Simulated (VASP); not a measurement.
Write the native input for VASP 6.6.1 that does the following.

- Task: single point
- Functional: PBE
- Potentials or basis: VASP PAW PBE potentials, release 64 (Sn_d, O)
- Cutoff: 520 eV
- k mesh: 4 × 2 × 4
- Occupations: gaussian, width 0.1 eV
- Spin: no spin polarisation
- Dipole correction: no
- Further INCAR settings: ALGO = Normal; EDIFF = 1e-06; NBANDS = 64

The structure of SnO2 lies in POSCAR:

```
SnO2
1.0
   -4.0523452314      4.0523452314      0.0000000000
    4.0523452314      4.0523452314      0.0000000000
    2.0261726157     -2.0261726157     -5.1817904595
Sn O
4 8
Direct
    1.0000000000      0.5000000000      0.0000000000
    0.5000000000      0.0000000000      0.0000000000
    0.5000000000      0.2500000000      0.5000000000
    0.0000000000      0.7500000000      0.5000000000
    0.2976047062      0.2500000000      0.0952094125
    0.7976047062      0.7500000000      0.0952094125
    0.2023952938      0.5000000000      0.4047905875
    0.7023952938      1.0000000000      0.4047905875
    0.7023952938      0.2500000000      0.9047905875
    0.2023952938      0.7500000000      0.9047905875
    0.2976047062      0.0000000000      0.5952094125
    0.7976047062      0.5000000000      0.5952094125
```

These files were run (other wordings do the same):

INCAR

```
  ALGO = Normal
  EDIFF = 1E-6
  ENCUT = 520
  GGA = PE
  ISIF = 2
  ISMEAR = 0
  LASPH = T
  LCHARG = F
  LREAL = F
  LWAVE = F
  NBANDS = 64
  NELM = 80
  PREC = Accurate
  SIGMA = 0.1
```

KPOINTS

```
k-points
0
Gamma
  4 2 4
```

Potentials or basis: VASP PAW PBE potentials, release 64 (Sn_d, O).

The run is started by

```console
$ cat potpaw_PBE.64/Sn_d/POTCAR potpaw_PBE.64/O/POTCAR > POTCAR
$ mpirun -np 1 vasp_std > vasp.out
```

Results of the run:

The pressure is 0.5 GPa and the largest force is 0.019 eV/Å. The band gap on the k mesh is 1.31 eV.

Caveat: the k points lie up to 0.55 Å⁻¹ apart; spin-orbit coupling is left out, which moves the levels of the heavy elements.

It took 4.1 min on 1 thread of Oxide Virtual Turin-like Processor (shared host), peak memory 0.34 GiB.
